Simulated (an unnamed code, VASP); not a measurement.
**Two plane-wave programs on Zr5N2**

```
Zr N
1.0
     3.27033    0.00000    0.00000
    -1.63516    2.83219    0.00000
     0.00000    0.00000   26.35155
Zr N
10 4
Direct
  0.33333 0.66667 0.44821
  0.66667 0.33333 0.35138
  0.33333 0.66667 0.25000
  0.66667 0.33333 0.14862
  0.33333 0.66667 0.05179
  0.66667 0.33333 0.94821
  0.33333 0.66667 0.85138
  0.66667 0.33333 0.55179
  0.33333 0.66667 0.64862
  0.66667 0.33333 0.75000
  0.00000 0.00000 0.40043
  0.00000 0.00000 0.09957
  0.00000 0.00000 0.90043
  0.00000 0.00000 0.59957
```

Alike in both runs: functional PBE; k mesh 6 × 6 × 1; occupations gaussian, width 0.2 eV; no spin polarisation.

The unnamed code relaxed the structure, and its values are those at the end. VASP's run is a single point on that final structure, the one shown.

|  | VASP | unnamed code |
| --- | --- | --- |
| version | VASP 6.6.1 | unnamed code |
| potentials or method | VASP PAW PBE potentials, release 64 (Zr_sv, N) | scalar-relativistic, plane waves, PAW |
| plane-wave cutoff (eV) | 520 | 420 |
| valence electrons in the cell | 140 | 140 |

The unnamed code gave:

| Property | Result |
| --- | --- |
| gap on the k mesh at the Fermi level (eV) | none |
| pressure (GPa) | 0.1 |
| rms of the force components (eV/Å) | 0.006 |

Question: What did VASP give for the same quantities?

Answer: gap on the k mesh at the Fermi level (eV): none; pressure (GPa): 0.2; rms of the force components (eV/Å): 0.006.

A gap of «none» marks a metal or a gap that the smearing closes. With one functional, cell and mesh, what is left measures potentials, basis and numerics.

The k mesh is coarse, so the values compare programs but aren't converged.

Time and hardware:

|  | unnamed code | VASP |
| --- | --- | --- |
| wall time | 25 s | not given |
| run on | 1 thread | 1 core |
| processor | Intel Xeon 6975P-C (Granite Rapids) | Intel Xeon 6975P-C (Granite Rapids) |
| launch command | `dft run input.yaml --threads 1 --pin off --max-ram 2560MiB --backend cpu --events-out ev --progress --plain --runs-dir out` | `mpirun -np 1 vasp_std > vasp.out` |

Each run was timed once on a host shared with other jobs, which can slow it. The unnamed code's time covers its whole relaxation, of 5 steps. The unnamed code was a development build. These times show the scale of the cost.
